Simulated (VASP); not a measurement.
A run of VASP 6.6.1 is set up as follows.

Contents of INCAR:

```
SYSTEM = ZrS2
PREC     = Accurate       ! precision mode
ENCUT    = 400            ! plane-wave cutoff, eV
EDIFF    = 1E-6           ! SCF threshold, eV
ISMEAR   = 0              ! smearing method
SIGMA    = 0.02           ! smearing width, eV
LREAL    = .FALSE.        ! projectors in reciprocal space
LASPH    = .TRUE.         ! aspherical terms in the spheres
NELM     = 120            ! most SCF steps
ALGO     = Normal         ! electronic algorithm
ISIF     = 2              ! what is computed and relaxed
LWAVE    = .FALSE.        ! write WAVECAR
LCHARG   = .FALSE.        ! write CHGCAR
LDIPOL   = .TRUE.       
IDIPOL   = 3            
DIPOL    = 0.5 0.5 0.500
GGA      = PE             ! functional
IVDW     = 12             ! dispersion correction
NBANDS   = 19             ! bands
GGA_COMPAT= .FALSE.      
NELMDL   = -8
```

File KPOINTS:

```
regular mesh
0
G
  9 9 1
  0 0 0
```

The input POSCAR:

```
ZrS2
1.0
    3.5760000000      0.0000000000      0.0000000000
   -1.7880000000      3.0969068439      0.0000000000
    0.0000000000      0.0000000000     31.8416303012
S Zr
2 1
Direct
    0.6666666667      0.3333333333      0.4518083721
    0.3333333333      0.6666666667      0.5481916279
    0.0000000000      0.0000000000      0.5000000000
```

Potentials or basis: VASP PAW PBE potentials, release 64 (S, Zr_sv).

The run is started by

```sh
$ cat potpaw_PBE.64/S/POTCAR potpaw_PBE.64/Zr_sv/POTCAR > POTCAR
$ mpirun -np 1 vasp_std > vasp.out
```

**Question.** Estimate the band gap on the k mesh.

**Answer.** 0.74 eV (least direct gap 1.63 eV).

**Question.** Predict the dispersion energy per atom.

**Answer.** -0.253 eV.

Forces in eV/Å, atoms in the order of the input:
```
S    0.000  0.000  0.497
S    0.000  0.000 -0.497
Zr   0.000  0.000  0.000
```

Caveat: semilocal functionals underestimate gaps, and a narrow one can read as zero.

Timing: the PBE+D3(BJ) single point behind this (3 atoms in its input) took 56 s (wall time) on one MPI rank of Intel Xeon 8481C. The host was shared, so the time is rough.
